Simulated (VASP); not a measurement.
# Si2MoN4 in VASP: single point with PBE+D3(BJ)

Aim: the single point of Si2MoN4 with PBE+D3(BJ).

Program: VASP 6.6.1. These are calculated values, not measurements. Logs are shortened: lines on timing, memory, paths and dates and some standing lists are left out, and cuts for length are marked.

## Step 1: The cell of the first run

The cell holds a slab with vacuum, 7 atoms: a = 2.894 Å, b = 2.894 Å, c = 28.638 Å, α = 90.00°, β = 90.00°, γ = 120.00°.

## Step 2: Single point, PBE+D3(BJ)

The input, INCAR:

```
PREC = Accurate
ENCUT = 520
EDIFF = 1E-6
ISMEAR = 0
SIGMA = 0.04
LREAL = False
LASPH = True
NELM = 120
ALGO = Normal
ISIF = 2
LWAVE = False
LCHARG = False
LDIPOL = True
IDIPOL = 3
DIPOL = 0.5 0.5 0.641
GGA = PE
IVDW = 12
NBANDS = 30
GGA_COMPAT = False
NELMDL = -8
```

The input, KPOINTS:

```
Automatic mesh
0
Gamma
  15 15 1
```

The input, POSCAR:

```
Si2MoN4
1.0
    2.8939869520      0.0000000000      0.0000000000
   -1.4469934760      2.5062662187      0.0000000000
    0.0000000000      0.0000000000     28.6380180325
N Si Mo
4 2 1
Direct
    0.3333333333      0.6666666667      0.5190115133
    0.6666666667      0.3333333333      0.5971792916
    0.6666666667      0.3333333333      0.6840038004
    0.3333333333      0.6666666667      0.7625904225
    0.6666666667      0.3333333333      0.5364675258
    0.6666666667      0.3333333333      0.7447686434
    1.0000000000      0.0000000000      0.6405878493
```

Potentials or basis: VASP PAW PBE potentials, release 64 (N, Si, Mo_sv).

The run is started by

```bash
$ cat potpaw_PBE.64/N/POTCAR potpaw_PBE.64/Si/POTCAR potpaw_PBE.64/Mo_sv/POTCAR > POTCAR
$ mpirun -np 1 vasp_std > vasp.out
```

OUTCAR:

```text
PREC = Accurate
   ENCUT = 520
   EDIFF = 1E-6
   ISMEAR = 0
   LREAL = False
   LASPH = True
   NELM = 120
   ISIF = 2
   GGA = PE
   IVDW = 12
   NELMDL = -8
 IVDW          = 12

 ion  position               nearest neighbor table
   1  0.333  0.667  0.519-   5 1.74   5 1.74   5 1.74
   2  0.667  0.333  0.597-   5 1.74   7 2.08   7 2.08   7 2.08
   3  0.667  0.333  0.684-   6 1.74   7 2.08   7 2.08   7 2.08
   4  0.333  0.667  0.763-   6 1.75   6 1.75   6 1.75
   5  0.667  0.333  0.536-   2 1.74   1 1.74   1 1.74   1 1.74
   6  0.667  0.333  0.745-   3 1.74   4 1.75   4 1.75   4 1.75
   7  0.000  0.000  0.641-   2 2.08   2 2.08   2 2.08   3 2.08   3 2.08   3 2.08

  LATTYP: Found a hexagonal cell.
 ALAT       =     2.8939869520
 C/A-ratio  =     9.8956970116

  Lattice vectors:

 A1 = (   2.8939869520,   0.0000000000,   0.0000000000)
 A2 = (  -1.4469934760,   2.5062662187,   0.0000000000)
 A3 = (   0.0000000000,   0.0000000000,  28.6380180325)

Analysis of symmetry for initial positions (statically):
=====================================================================
 Subroutine PRICEL returns:
 Original cell was already a primitive cell.

 Routine SETGRP: Setting up the symmetry group for a
 hexagonal supercell.

 Subroutine GETGRP returns: Found  6 space group operations
 (whereof  6 operations were pure point group operations)
 out of a pool of 24 trial point group operations.

The static configuration has the point symmetry C_3v.

Analysis of symmetry for dynamics (positions and initial velocities):
=====================================================================
 Subroutine PRICEL returns:
 Original cell was already a primitive cell.

 Routine SETGRP: Setting up the symmetry group for a
 hexagonal supercell.

 Subroutine GETGRP returns: Found  6 space group operations
 (whereof  6 operations were pure point group operations)
 out of a pool of 24 trial point group operations.

The dynamic configuration has the point symmetry C_3v.

 Subroutine INISYM returns: Found  6 space group operations
 (whereof  6 operations are pure point group operations),
 and found     1 'primitive' translations

----------------------------------------------------------------------------------------

                                     Primitive cell

  volume of cell :     207.7145

  direct lattice vectors                    reciprocal lattice vectors
     2.893986952  0.000000000  0.000000000     0.345544060  0.199499956  0.000000000
    -1.446993476  2.506266219  0.000000000     0.000000000  0.398999912  0.000000000
     0.000000000  0.000000000 28.638018032     0.000000000  0.000000000  0.034918618

  length of vectors
     2.893986952  2.893986952 28.638018032     0.398999912  0.398999912  0.034918618

  position of ions in fractional coordinates (direct lattice)
     0.333333333  0.666666667  0.519011513
     0.666666667  0.333333333  0.597179292
     0.666666667  0.333333333  0.684003800
     0.333333333  0.666666667  0.762590422
     0.666666667  0.333333333  0.536467526
     0.666666667  0.333333333  0.744768643
     0.000000000  0.000000000  0.640587849

  ion indices of the primitive-cell ions
   primitive index   ion index
                 1           1
                 2           2
                 3           3
                 4           4
                 5           5
                 6           6
                 7           7

----------------------------------------------------------------------------------------

 KPOINTS: Automatic mesh

Automatic generation of k-mesh.
 Grid dimensions read from file:
 generate k-points for:   15   15    1

 Generating k-lattice:

  Cartesian coordinates                     Fractional coordinates (reciprocal lattice)
     0.023036271  0.013299997  0.000000000     0.066666667 -0.000000000  0.000000000
     0.000000000  0.026599994  0.000000000     0.000000000  0.066666667  0.000000000
     0.000000000  0.000000000  0.034918618     0.000000000  0.000000000  1.000000000

  Length of vectors
     0.026599994  0.026599994  0.034918618

  Shift w.r.t. Gamma in fractional coordinates (k-lattice)
     0.000000000  0.000000000  0.000000000

 Subroutine IBZKPT returns following result:
 ===========================================

 Found     27 irreducible k-points:

 Following reciprocal coordinates:
            Coordinates               Weight
  0.000000  0.000000  0.000000      1.000000
  0.066667  0.000000  0.000000      6.000000
  0.133333  0.000000  0.000000      6.000000
  0.200000 -0.000000  0.000000      6.000000
  0.266667  0.000000  0.000000      6.000000
  0.333333  0.000000  0.000000      6.000000
[... 16 lines left out ...]
  0.333333  0.200000  0.000000     12.000000
  0.400000  0.200000  0.000000      6.000000
 [... further k-points ...]
   k-points           NKPTS =     27   k-points in BZ     NKDIM =     27   number of bands    NBANDS=     30
   number of dos      NEDOS =    301   number of ions     NIONS =      7
   total plane-waves  NPLWV = 124416
   dimension x,y,z NGX =    24 NGY =   24 NGZ =  216
   dimension x,y,z NGXF=    48 NGYF=   48 NGZF=  432
   ions per type =               4   2   1
   NGX,Y,Z   is equivalent  to a cutoff of  13.79, 13.79, 12.54 a.u.
   NGXF,Y,Z  is equivalent  to a cutoff of  27.57, 27.57, 25.08 a.u.
 SYSTEM =  unknown system
   PREC   = accura    normal or accurate (medium, high low for compatibility)
   ISTART =      0    job   : 0-new  1-cont  2-samecut
   ICHARG =      2    charge: 1-file 2-atom 10-const
   ISPIN  =      1    spin polarized calculation?
   LNONCOLLINEAR =      F non collinear calculations
   LSORBIT =      F    spin-orbit coupling
   LASPH  =      T    aspherical Exc in radial PAW
   ENCUT  =  520.0 eV  38.22 Ry    6.18 a.u.   5.38  5.38 53.25*2*pi/ulx,y,z
   NELM   =    120;   NELMIN=  2; NELMDL= -8     # of ELM steps
   EDIFF  = 0.1E-05   stopping-criterion for ELM
   LREAL  =      F    real-space projection
   EDIFFG = 0.1E-04   stopping-criterion for IOM
   NSW    =      0    number of steps for IOM
   IBRION =     -1    ionic relax: 0-MD 1-quasi-New 2-CG
   NFREE  =      0    steps in history (QN), initial steepest desc. (CG)
   ISIF   =      2    stress and relaxation
   ISYM   =      2    0-nonsym 1-usesym 2-fastsym
   POTIM  = 0.5000    time-step for ionic-motion
   TEBEG  =    0.0;   TEEND  =   0.0 temperature during run
   PSTRESS=    0.0 pullay stress
   NELECT =      42.0000    total number of electrons
   NUPDOWN=      -1.0000    fix difference up-down
   EMIN   =  10.00;   EMAX   =-10.00  energy-range for DOS
   EFERMI =   0.00;   METHOD = LEGACY
   ISMEAR =     0;   SIGMA  =   0.04  broadening in eV -4-tet -1-fermi 0-gaus
   EFERMI_NEDOS =   21; number of points for ismear=-14 and -15
   IALGO  =     38    algorithm
   IMIX   =      4    mixing-type and parameters
     AMIX     =   0.40;   BMIX     =  1.00
     AMIX_MAG =   1.60;   BMIX_MAG =  1.00
  volume/ion in A,a.u.               =      29.67       200.25
  Fermi-wavevector in a.u.,A,eV,Ry     =   0.960880  1.815799 12.562120  0.923290
  Thomas-Fermi vector in A             =   2.090203
   LORBIT       =      0    0 simple, 1 ext, 2 COOP (PROOUT), +10 PAW based schemes
   GGA     = PE    functional components
   LHFCALC =     F    Hartree Fock is set to
   AEXX    =    0.0000 exact exchange contribution
   IVDW    =    12    specifies the selected vdW correction
   LEPSILON=     F    determine dielectric tensor
   LRPA    =     F    only Hartree local field effects (RPA)
 non-spin polarized calculation
 Gauss-broadening in eV      SIGMA  =   0.04
  energy-cutoff  :      520.00
  volume of cell :      207.71
 maximum number of plane-waves:      5677
 NGX is ok and might be reduce to    24
   NGX = 11   NGY = 11   NGZ =107

 dipolmoment           0.000000      0.000000     -0.000002 electrons x Angstroem

 number of electron      41.9999997 magnetization

 dipolmoment           0.000000      0.000000      0.003497 electrons x Angstroem

 Free energy of the ion-electron system (eV)
  ---------------------------------------------------
  ext. energy  EPLUGINS =         0.00000000
  ---------------------------------------------------
  free energy    TOTEN  =       -61.71936030 eV

  energy without entropy =      -61.71936030  energy(sigma->0) =      -61.71936030

 E-fermi :  -0.1867     XC(G=0):  -4.3751

 val. band max:       -0.4897404393   @ k =   0.0000   0.0000   0.0000
 cond. band min:       1.2965480311   @ k =   0.3333   0.3333   0.0000
 fundamental gap:      1.7862884705
 Fermi energy:        -0.1867200169

 k-point     1 :       0.0000    0.0000    0.0000
  band No.  band energies     occupation
      1     -61.8527      2.00000
      2     -35.9782      2.00000
      3     -35.5516      2.00000
      4     -35.5516      2.00000
      5     -19.3495      2.00000
      6     -19.2326      2.00000
[... 22 lines left out ...]
     29       4.7363      0.00000
     30       5.0417      0.00000

 k-point     2 :       0.0667    0.0000    0.0000
  band No.  band energies     occupation
      1     -61.8473      2.00000
      2     -35.9696      2.00000
      3     -35.5950      2.00000
      4     -35.5609      2.00000
      5     -19.2755      2.00000
      6     -19.1616      2.00000
[... 22 lines left out ...]
     29       4.8737      0.00000
     30       5.1569      0.00000

 k-point     3 :       0.1333    0.0000    0.0000
  band No.  band energies     occupation
      1     -61.8321      2.00000
      2     -35.9450      2.00000
      3     -35.7162      2.00000
      4     -35.5870      2.00000
      5     -19.0570      2.00000
      6     -18.9514      2.00000
[... 682 lines left out ...]
     29       7.2623      0.00000
     30       7.8406      0.00000

 k-point    24 :       0.4000    0.2000    0.0000
  band No.  band energies     occupation
      1     -61.7169      2.00000
      2     -36.3907      2.00000
      3     -35.9692      2.00000
      4     -35.7578      2.00000
      5     -16.5104      2.00000
      6     -16.4469      2.00000
[... 22 lines left out ...]
     29       7.4375      0.00000
     30       7.6843      0.00000

 [... further k-points ...]

------------------------ aborting loop because EDIFF is reached ----------------------------------------

 vacuum level on the upper side and lower side of the slab       (xc-potential included)        -0.079        -0.164

 Edisp (eV)   -1.85225

 E8    (eV) :    -0.7296

  FORCE on cell =-STRESS in cart. coord.  units (eV):
  Direction    XX          YY          ZZ          XY          YZ          ZX
  --------------------------------------------------------------------------------------
  -------------------------------------------------------------------------------------
  Total       0.13097     0.13097     0.15439    -0.00000     0.00000     0.00000
  in kB       1.01022     1.01022     1.19087    -0.00000     0.00000     0.00000
  external pressure =        1.07 kB  Pullay stress =        0.00 kB

 VOLUME and BASIS-vectors are now :
 -----------------------------------------------------------------------------
  energy-cutoff  :      520.00
  volume of cell :      207.71
      direct lattice vectors                 reciprocal lattice vectors
     2.893986952  0.000000000  0.000000000     0.345544060  0.199499956  0.000000000
    -1.446993476  2.506266219  0.000000000     0.000000000  0.398999912  0.000000000
     0.000000000  0.000000000 28.638018032     0.000000000  0.000000000  0.034918618

 POSITION                                       TOTAL-FORCE (eV/Angst)
 -----------------------------------------------------------------------------------
     -0.00000      1.67084     14.86346         0.000000     -0.000000     -0.160845
      1.44699      0.83542     17.10203        -0.000000     -0.000000      0.007237
      1.44699      0.83542     19.58851         0.000000     -0.000000      0.038050
     -0.00000      1.67084     21.83908        -0.000000      0.000000     -0.010555
      1.44699      0.83542     15.36337        -0.000000     -0.000000      0.115902
      1.44699      0.83542     21.32870         0.000000     -0.000000      0.003818
      0.00000      0.00000     18.34517         0.000000     -0.000000      0.006392
 -----------------------------------------------------------------------------------
    total drift:                                0.000000     -0.000000      0.000755

  FREE ENERGIE OF THE ION-ELECTRON SYSTEM (eV)
  ---------------------------------------------------
  free  energy   TOTEN  =       -63.5716085106 eV

  energy  without entropy=      -63.5716085106  energy(sigma->0) =      -63.57160851

 vacuum level on the upper side and lower side of the slab         4.760         4.673
```

It took 5.4 min on 1 thread of Intel Xeon 8481C, shared host; peak memory 0.44 GiB.

Results:

```yaml
Free_energy: -63.5716 eV
Largest_force: 0.161 eV/Å
Band_gap_on_the_k_mesh: 1.79 eV (least direct gap 2.10 eV)
Dispersion_energy_per_atom: -0.265 eV
```

Forces in eV/Å, atoms in the order of the input:
```
N    0.000  0.000 -0.161
N    0.000  0.000  0.007
N    0.000  0.000  0.038
N    0.000  0.000 -0.011
Si   0.000  0.000  0.116
Si   0.000  0.000  0.004
Mo   0.000  0.000  0.006
```
